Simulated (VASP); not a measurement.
# Sc (P6_3/mmc) in VASP: further runs, part 2 of 2

VASP 6.6.1.

## 3. Single point, PBEsol

File INCAR:

```
PREC     = Accurate       # precision mode
ENCUT    = 520            # plane-wave cutoff, eV
EDIFF    = 1E-6           # SCF threshold, eV
ISMEAR   = 0              # smearing method
SIGMA    = 0.05           # smearing width, eV
LREAL    = F              # projectors in reciprocal space
LASPH    = T              # aspherical terms in the spheres
NELM     = 100            # most SCF steps
ALGO     = Normal         # electronic algorithm
ISIF     = 2              # what is computed and relaxed
LWAVE    = F              # write WAVECAR
LCHARG   = F              # write CHGCAR
GGA      = PS             # functional
NBANDS   = 18             # bands
```

File KPOINTS:

```
regular mesh
0
Gamma
  14 14 8
```

File POSCAR:

```
Sc
1.0
    3.2742928126      0.0000000000      0.0000000000
   -1.6371464063      2.8356207551      0.0000000000
    0.0000000000      0.0000000000      5.0851310177
Sc
2
Direct
    0.3333333333      0.6666666667      0.7500000000
    0.6666666667      0.3333333333      0.2500000000
```

Potentials or basis: VASP PAW PBE potentials, release 64 (Sc_sv).

Launch:

```console
cat potpaw_PBE.64/Sc_sv/POTCAR > POTCAR
mpirun -np 1 vasp_std > vasp.out
```

OUTCAR:

```text
PREC = Accurate
   ENCUT = 520
   EDIFF = 1E-6
   ISMEAR = 0
   LREAL = F
   LASPH = T
   NELM = 100
   ISIF = 2
   GGA = PS

 ion  position               nearest neighbor table
   1  0.333  0.667  0.750-   2 3.17   2 3.17   2 3.17   2 3.17   2 3.17   2 3.17
   2  0.667  0.333  0.250-   1 3.17   1 3.17   1 3.17   1 3.17   1 3.17   1 3.17

  LATTYP: Found a hexagonal cell.
 ALAT       =     3.2742928126
 C/A-ratio  =     1.5530471185

  Lattice vectors:

 A1 = (   3.2742928126,   0.0000000000,   0.0000000000)
 A2 = (  -1.6371464063,   2.8356207551,   0.0000000000)
 A3 = (   0.0000000000,   0.0000000000,   5.0851310177)

Analysis of symmetry for initial positions (statically):
=====================================================================
 Subroutine PRICEL returns:
 Original cell was already a primitive cell.

 Routine SETGRP: Setting up the symmetry group for a
 hexagonal supercell.

 Subroutine GETGRP returns: Found 24 space group operations
 (whereof 12 operations were pure point group operations)
 out of a pool of 24 trial point group operations.

The static configuration has the point symmetry D_3d.
 The point group associated with its full space group is D_6h.

Analysis of symmetry for dynamics (positions and initial velocities):
=====================================================================
 Subroutine PRICEL returns:
 Original cell was already a primitive cell.

 Routine SETGRP: Setting up the symmetry group for a
 hexagonal supercell.

 Subroutine GETGRP returns: Found 24 space group operations
 (whereof 12 operations were pure point group operations)
 out of a pool of 24 trial point group operations.

The dynamic configuration has the point symmetry D_3d.
 The point group associated with its full space group is D_6h.

 Subroutine INISYM returns: Found 24 space group operations
 (whereof 12 operations are pure point group operations),
 and found     1 'primitive' translations

----------------------------------------------------------------------------------------

                                     Primitive cell

  volume of cell :      47.2137

  direct lattice vectors                    reciprocal lattice vectors
     3.274292813  0.000000000  0.000000000     0.305409460  0.176328234  0.000000000
    -1.637146406  2.835620755  0.000000000     0.000000000  0.352656468  0.000000000
     0.000000000  0.000000000  5.085131018     0.000000000  0.000000000  0.196651767

  length of vectors
     3.274292813  3.274292813  5.085131018     0.352656468  0.352656468  0.196651767

  position of ions in fractional coordinates (direct lattice)
     0.333333333  0.666666667  0.750000000
     0.666666667  0.333333333  0.250000000

  ion indices of the primitive-cell ions
   primitive index   ion index
                 1           1
                 2           2

----------------------------------------------------------------------------------------

 KPOINTS: regular mesh

Automatic generation of k-mesh.
 Grid dimensions read from file:
 generate k-points for:   14   14    8

 Generating k-lattice:

  Cartesian coordinates                     Fractional coordinates (reciprocal lattice)
     0.021814961  0.012594874  0.000000000     0.071428571  0.000000000  0.000000000
     0.000000000  0.025189748  0.000000000     0.000000000  0.071428571  0.000000000
     0.000000000  0.000000000  0.024581471     0.000000000  0.000000000  0.125000000

  Length of vectors
     0.025189748  0.025189748  0.024581471

  Shift w.r.t. Gamma in fractional coordinates (k-lattice)
     0.000000000  0.000000000  0.000000000

 Subroutine IBZKPT returns following result:
 ===========================================

 Found    120 irreducible k-points:

 Following reciprocal coordinates:
            Coordinates               Weight
  0.000000  0.000000  0.000000      1.000000
  0.071429  0.000000  0.000000      6.000000
  0.142857  0.000000  0.000000      6.000000
  0.214286  0.000000  0.000000      6.000000
  0.285714  0.000000  0.000000      6.000000
  0.357143  0.000000  0.000000      6.000000
[... 16 lines left out ...]
  0.285714  0.285714  0.000000      6.000000
  0.357143  0.285714  0.000000      6.000000
 [... further k-points ...]
   k-points           NKPTS =    120   k-points in BZ     NKDIM =    120   number of bands    NBANDS=     18
   number of dos      NEDOS =    301   number of ions     NIONS =      2
   total plane-waves  NPLWV =  23040
   dimension x,y,z NGX =    24 NGY =   24 NGZ =   40
   dimension x,y,z NGXF=    48 NGYF=   48 NGZF=   80
   ions per type =               2
   NGX,Y,Z   is equivalent  to a cutoff of  12.19, 12.19, 13.08 a.u.
   NGXF,Y,Z  is equivalent  to a cutoff of  24.37, 24.37, 26.15 a.u.
 SYSTEM =  unknown system
   PREC   = accura    normal or accurate (medium, high low for compatibility)
   ISTART =      0    job   : 0-new  1-cont  2-samecut
   ICHARG =      2    charge: 1-file 2-atom 10-const
   ISPIN  =      1    spin polarized calculation?
   LNONCOLLINEAR =      F non collinear calculations
   LSORBIT =      F    spin-orbit coupling
   LASPH  =      T    aspherical Exc in radial PAW
   ENCUT  =  520.0 eV  38.22 Ry    6.18 a.u.   6.09  6.09  9.45*2*pi/ulx,y,z
   NELM   =    100;   NELMIN=  2; NELMDL= -5     # of ELM steps
   EDIFF  = 0.1E-05   stopping-criterion for ELM
   LREAL  =      F    real-space projection
   EDIFFG = 0.1E-04   stopping-criterion for IOM
   NSW    =      0    number of steps for IOM
   IBRION =     -1    ionic relax: 0-MD 1-quasi-New 2-CG
   NFREE  =      0    steps in history (QN), initial steepest desc. (CG)
   ISIF   =      2    stress and relaxation
   ISYM   =      2    0-nonsym 1-usesym 2-fastsym
   POTIM  = 0.5000    time-step for ionic-motion
   TEBEG  =    0.0;   TEEND  =   0.0 temperature during run
   PSTRESS=    0.0 pullay stress
   NELECT =      22.0000    total number of electrons
   NUPDOWN=      -1.0000    fix difference up-down
   EMIN   =  10.00;   EMAX   =-10.00  energy-range for DOS
   EFERMI =   0.00;   METHOD = LEGACY
   ISMEAR =     0;   SIGMA  =   0.05  broadening in eV -4-tet -1-fermi 0-gaus
   EFERMI_NEDOS =   21; number of points for ismear=-14 and -15
   IALGO  =     38    algorithm
   IMIX   =      4    mixing-type and parameters
     AMIX     =   0.40;   BMIX     =  1.00
     AMIX_MAG =   1.60;   BMIX_MAG =  1.00
  volume/ion in A,a.u.               =      23.61       159.31
  Fermi-wavevector in a.u.,A,eV,Ry     =   1.269189  2.398420 21.916834  1.610842
  Thomas-Fermi vector in A             =   2.402244
   LORBIT       =      0    0 simple, 1 ext, 2 COOP (PROOUT), +10 PAW based schemes
   GGA     = PS    functional components
   LHFCALC =     F    Hartree Fock is set to
   AEXX    =    0.0000 exact exchange contribution
   IVDW    =     0    specifies the selected vdW correction
   LEPSILON=     F    determine dielectric tensor
   LRPA    =     F    only Hartree local field effects (RPA)
 non-spin polarized calculation
 Gauss-broadening in eV      SIGMA  =   0.05
  energy-cutoff  :      520.00
  volume of cell :       47.21
 maximum number of plane-waves:      1292
   NGX = 13   NGY = 13   NGZ = 19

 number of electron      22.0000008 magnetization

 Free energy of the ion-electron system (eV)
  ---------------------------------------------------
  ext. energy  EPLUGINS =         0.00000000
  ---------------------------------------------------
  free energy    TOTEN  =       -13.21426948 eV

  energy without entropy =      -13.21029832  energy(sigma->0) =      -13.21228390

 E-fermi :   3.8325     XC(G=0): -10.1671

 val. band max:        3.8317375174   @ k =   0.2143   0.0000   0.2500
 cond. band min:       3.8440014335   @ k =   0.2143   0.0000   0.0000
 fundamental gap:      0.0122639161
 Fermi energy:         3.8324646167

 k-point     1 :       0.0000    0.0000    0.0000
  band No.  band energies     occupation
      1     -45.2644      2.00000
      2     -45.1762      2.00000
      3     -24.2277      2.00000
      4     -23.8258      2.00000
      5     -23.8258      2.00000
      6     -23.7471      2.00000
[... 10 lines left out ...]
     17       6.2204      0.00000
     18       6.2204      0.00000
[... 463 lines left out ...]
 k-point    24 :       0.3571    0.2857    0.0000
  band No.  band energies     occupation
      1     -45.1800      2.00000
      2     -45.1729      2.00000
      3     -24.0833      2.00000
      4     -23.9986      2.00000
      5     -23.9973      2.00000
      6     -23.9443      2.00000
[... 10 lines left out ...]
     17       7.7113      0.00000
     18       7.8863      0.00000

 [... further k-points ...]

------------------------ aborting loop because EDIFF is reached ----------------------------------------

  FORCE on cell =-STRESS in cart. coord.  units (eV):
  Direction    XX          YY          ZZ          XY          YZ          ZX
  --------------------------------------------------------------------------------------
  -------------------------------------------------------------------------------------
  Total        0.0192477      0.0192477     -0.0236542      0.0000000      0.0000000      0.0000000
  in kB        0.6531640      0.6531640     -0.8026970      0.0000000      0.0000000      0.0000000
  external PRESSURE =       0.1678770 kB  Pullay stress =       0.0000000 kB

 VOLUME and BASIS-vectors are now :
 -----------------------------------------------------------------------------
  energy-cutoff  :      520.00
  volume of cell :       47.21
      direct lattice vectors                 reciprocal lattice vectors
     3.274292813  0.000000000  0.000000000     0.305409460  0.176328234  0.000000000
    -1.637146406  2.835620755  0.000000000     0.000000000  0.352656468  0.000000000
     0.000000000  0.000000000  5.085131018     0.000000000  0.000000000  0.196651767

 POSITION                                       TOTAL-FORCE (eV/Angst)
 -----------------------------------------------------------------------------------
     -0.00000      1.89041      3.81385         0.000000     -0.000000      0.000000
      1.63715      0.94521      1.27128        -0.000000      0.000000      0.000000
 -----------------------------------------------------------------------------------
    total drift:                                0.000000     -0.000000      0.000000

  FREE ENERGIE OF THE ION-ELECTRON SYSTEM (eV)
  ---------------------------------------------------
  free  energy   TOTEN  =       -13.2142694815 eV

  energy  without entropy=      -13.2102983176  energy(sigma->0) =      -13.21228390
```

Run time: 58 s. Hardware: 1 thread of Intel Xeon Platinum 8259CL at 2.50GHz (Skylake/Cascade Lake), shared host; peak memory 0.21 GiB.

What came out:

```yaml
Free_energy: -13.2143 eV
Pressure: 0.0 GPa
Band_gap_on_the_k_mesh: zero (bands 11 and 12 overlap by 1.58 eV)
```

Caveat: the PAW data sets were made with another functional, which shifts forces and pressure a little.

## 4. Relaxation of cell and atoms, PBEsol

This run uses another cell than the first one, of 25.03 Å³/atom.

File INCAR:

```
  PREC = Accurate
  ENCUT = 600
  EDIFF = 1E-6
  ISMEAR = 0
  SIGMA = 0.05
  LREAL = False
  LASPH = True
  NELM = 80
  ALGO = Normal
  ISIF = 3
  LWAVE = False
  LCHARG = False
  GGA = PS
  IBRION = 2
  NSW = 80
  EDIFFG = -0.01
```

KPOINTS is that of step 3.

File POSCAR:

```
Sc
1.0
    3.3100000000      0.0000000000      0.0000000000
   -1.6550000000      2.8665440865      0.0000000000
    0.0000000000      0.0000000000      5.2761400000
Sc
2
Direct
    0.3333333333      0.6666666667      0.7500000000
    0.6666666667      0.3333333333      0.2500000000
```

Launch:

```console
cat potpaw_PBE.64/Sc_sv/POTCAR > POTCAR
mpirun -np 1 vasp_std > vasp.out
```

Run time: 5.1 min. Hardware: 1 thread of Intel Xeon Platinum 8259CL at 2.50GHz (Skylake/Cascade Lake), shared host; peak memory 0.25 GiB.

It converged, with:

- Free energy: -13.2155 eV
- Relaxed volume: 23.62 Å³/atom
- Relaxed cell: a = 3.276 Å, b = 3.276 Å, c = 5.082 Å, α = 90.00°, β = 90.00°, γ = 120.00°
- Space group after relaxing (to 0.1 Å): P6_3/mmc (No. 194)
- Energy gained by relaxing: 15.7 meV/atom
- Ionic steps: 5
- Pressure after relaxing: 0.1 GPa
- Band gap on the k mesh: zero (bands 11 and 12 overlap by 1.58 eV)

Step by step:
```
step  energy change (eV)  largest force (eV/Å)  pressure (GPa)  volume (Å³)
   1              0.0000                0.0000           -2.91        50.06
   2             -0.0289                0.0000            0.59        46.84
   3             -0.0293                0.0000            0.18        47.17
   4             -0.0312                0.0000            0.09        47.22
   5             -0.0315                0.0000            0.05        47.24
```

Final structure:
```cif
data_structure
_symmetry_space_group_name_H-M 'P 1'
_symmetry_Int_Tables_number 1
_cell_length_a 3.2761
_cell_length_b 3.2761
_cell_length_c 5.0823
_cell_angle_alpha 90.000
_cell_angle_beta 90.000
_cell_angle_gamma 120.000
_cell_volume 47.24
loop_
_atom_site_label
_atom_site_type_symbol
_atom_site_fract_x
_atom_site_fract_y
_atom_site_fract_z
_atom_site_occupancy
Sc1 Sc 0.33333 0.66667 0.75000 1
Sc2 Sc 0.66667 0.33333 0.25000 1
```

Levels at points of the mesh, in eV from the Fermi level:
```
           k point  band 7  band 8  band 9  band 10  band 11  band 12  band 13  band 14  band 15
(0.00, 0.00, 0.00)  -27.58  -27.55   -5.22    -1.70     0.75     1.63     1.63     1.93     2.12
(0.50, 0.00, 0.00)  -27.68  -27.63   -1.65    -1.12    -0.73    -0.33     1.35     1.36     1.96
(0.00, 0.00, 0.50)  -27.62  -27.62   -3.61    -3.61     1.01     1.01     1.53     1.53     1.53
(0.50, 0.00, 0.50)  -27.67  -27.67   -1.54    -1.54     0.08     0.08     1.36     1.36     2.45
```

Caveat: the PAW data sets were made with another functional, which shifts forces and pressure a little.
